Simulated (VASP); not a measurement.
A run of VASP 6.6.1 is set up as follows.

File INCAR:

```
PREC = Accurate ; ENCUT = 500
EDIFF = 1E-6 ; ISMEAR = -1
SIGMA = 0.1 ; LREAL = F
LASPH = T ; NELM = 200
ALGO = Normal ; ISIF = 2
LWAVE = F ; LCHARG = F
LMAXMIX = 4 ; LDAU = T
LDAUTYPE = 2 ; LDAUL = 2 -1
LDAUU = 2 0 ; LDAUJ = 0 0
LDAUPRINT = 1 ; NBANDS = 19
GGA_COMPAT = F
```

Contents of KPOINTS:

```
regular mesh
0
Gamma
  7 7 4
```

POSCAR

```
TiS2
1.0
    3.4568998858      0.0000000000      0.0000000000
   -1.7284499429      2.9937634460      0.0000000000
    0.0000000000      0.0000000000      5.7699428048
Ti S
1 2
Direct
    0.0000000000      0.0000000000      0.0000000000
    0.3333333333      0.6666666667      0.2500000000
    0.6666666667      0.3333333333      0.7500000000
```

Potentials or basis: VASP PAW LDA potentials, release 64 (Ti_sv, S).

Launch:

```console
$ cat potpaw_LDA.64/Ti_sv/POTCAR potpaw_LDA.64/S/POTCAR > POTCAR
$ mpirun -np 1 vasp_std > vasp.out
```

(1) Predict the largest force.

(2) What does it give for the pressure?

Answers

(1) 0.697 eV/Å.

(2) -7.6 GPa.

Caveat: the cell stands under tension; U without spin polarisation on a metal has little footing.

Cost: the LDA+U single point behind this (3 atoms in its input) took 29 s (wall time) on one MPI rank of Intel Xeon Platinum 8375C (Ice Lake). The host was shared with other jobs, which can slow a run.
